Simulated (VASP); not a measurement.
Here is a VASP 6.6.1 calculation.

Contents of POSCAR:

```
As
1.0
    2.7036817400      0.0000000000      0.0000000000
    0.0000000000      2.7036817400      0.0000000000
    0.0000000000      0.0000000000      5.4073634900
As
2
Direct
    0.4174883800      0.4846435100      0.2429717800
    0.5825116200      0.5153564900      0.7570282200
```

Contents of INCAR.step1:

```
SYSTEM = As
ALGO = Normal ; EDIFF = 1E-5
ENCUT = 520 ; GGA = PE
ISIF = 2 ; ISMEAR = -1
LASPH = .TRUE. ; LREAL = .FALSE.
LWAVE = .TRUE. ; NBANDS = 12
NELM = 100 ; PREC = Accurate
SIGMA = 0.05
```

File INCAR.step2:

```
SYSTEM = As
AEXX = 0.1 ; ALGO = Normal
EDIFF = 1E-6 ; ENCUT = 520
GGA = PE ; HFSCREEN = 0.2
ISIF = 2 ; ISMEAR = -1
ISTART = 1 ; LASPH = .TRUE.
LCHARG = .TRUE. ; LELF = .TRUE.
LHFCALC = .TRUE. ; LREAL = .FALSE.
LVHAR = .TRUE. ; LWAVE = .FALSE.
NBANDS = 12 ; NELM = 100
PREC = Accurate ; PRECFOCK = Normal
SIGMA = 0.05
```

The input KPOINTS:

```
k-points
0
G
  5 5 3
  0 0 0
```

Potentials or basis: VASP PAW PBE potentials, release 64 (As).

The run is started by

```bash
$ cat potpaw_PBE.64/As/POTCAR > POTCAR
$ cp INCAR.step1 INCAR
$ mpirun -np 1 vasp_std > vasp.out
$ cp INCAR.step2 INCAR
$ mpirun -np 1 vasp_std > vasp.out
```

(1) Predict the largest force.

(2) What does it give for the pressure?

## Answers

(1) 0.283 eV/Å.

(2) 0.6 GPa.

Caveat: the k points lie up to 0.46 Å⁻¹ apart, too coarse for converged energies and pressures of a metal; the PAW data sets were made with another functional, which shifts forces and pressure a little.

The VASP run behind this (2 atoms in its input) took 6.6 min of wall time on one MPI rank of AMD EPYC 7R13 (Zen 3). The host was shared with other jobs.
